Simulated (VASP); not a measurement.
A run of VASP 6.6.1 is set up as follows.

File INCAR:

```
ALGO = Normal ; EDIFF = 1E-6
ENCUT = 600 ; GGA = PS
GGA_COMPAT = F ; ISIF = 2
ISMEAR = 0 ; LASPH = T
LCHARG = F ; LREAL = F
LWAVE = F ; NBANDS = 11
NELM = 120 ; PREC = Accurate
SIGMA = 0.02
```

Contents of KPOINTS:

```
k-points
0
Gamma
  10 10 10
```

Contents of POSCAR:

```
MgO
1.0
    0.0000000000      2.1074622359      2.1074622359
    2.1074622359      0.0000000000      2.1074622359
    2.1074622359      2.1074622359      0.0000000000
Mg O
1 1
Direct
    0.0000000000      0.0000000000      0.0000000000
    0.5000000000      0.5000000000      0.5000000000
```

Potentials or basis: VASP PAW PBE potentials, release 64 (Mg, O).

Run with:

```console
$ cat potpaw_PBE.64/Mg/POTCAR potpaw_PBE.64/O/POTCAR > POTCAR
$ mpirun -np 1 vasp_std > vasp.out
```

Q: Estimate the band gap on the k mesh.

A: 4.62 eV.

Q: Estimate the pressure.

A: -0.8 GPa.

Caveat: the PAW data sets were made with another functional, which shifts forces and pressure a little.

**The experiment to reproduce.**

From “Electronic structure of alkaline earth and post-transition metal oxides”, 2009, arxiv:0908.1581, for a bulk crystal of MgO: band gap 7.83 eV.

Against the measured gap of MgO, 7.83 eV (quoted in “Electronic structure of alkaline earth and post-transition metal oxides”, 2009, arxiv:0908.1581), the calculated 4.62 eV is off by -3.21 eV. The value is that of PBEsol, without temperature or zero-point motion. Semilocal functionals fall short of measured gaps as a rule.

The PBEsol single point behind this (2 atoms in its input) took 8.4 s on one MPI rank of Intel Xeon 8481C. The host was shared with other jobs.
